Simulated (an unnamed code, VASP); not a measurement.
## Two plane-wave programs on Ni

```
Ni
1.0
     2.60511    0.00000    0.00000
     0.00000    2.60511    0.00000
     0.00000    0.00000    3.68037
Ni
2
Direct
  0.00000 0.00000 0.00000
  0.50000 0.50000 0.50000
```

Alike in both runs: task single point; functional RPBE; k mesh 20 × 20 × 15; occupations fermi-dirac, width 0.05 eV; collinear spin.

```csv
,VASP,unnamed code
version,VASP 6.6.1,unnamed code
potentials or method,"VASP PAW PBE potentials, release 64 (Ni)","plane waves (420 eV) with PAW, scalar-relativistic"
plane-wave cutoff (eV),520,420
valence electrons in the cell,20,36
```

|  | VASP | unnamed code | unnamed code less VASP |
| --- | --- | --- | --- |
| pressure (GPa) | -14.4 | -14.8 | -0.35 |
| traceless stress, the component that is largest in VASP (GPa) | 0.09 | 0.08 | -0.009 |
| net moment per atom (μB) | 0.67 | 0.69 | +0.018 |
| size of the moment on the site where the two differ most (μB) | 0.70 | 0.74 | +0.039 |

VASP's potentials were made for PBE, not for RPBE. Site moments also hang on the region over which each program counts them. VASP's potentials hold 20 valence electrons a cell and the unnamed code's 36, so a difference there can come from the potentials and not from the codes.
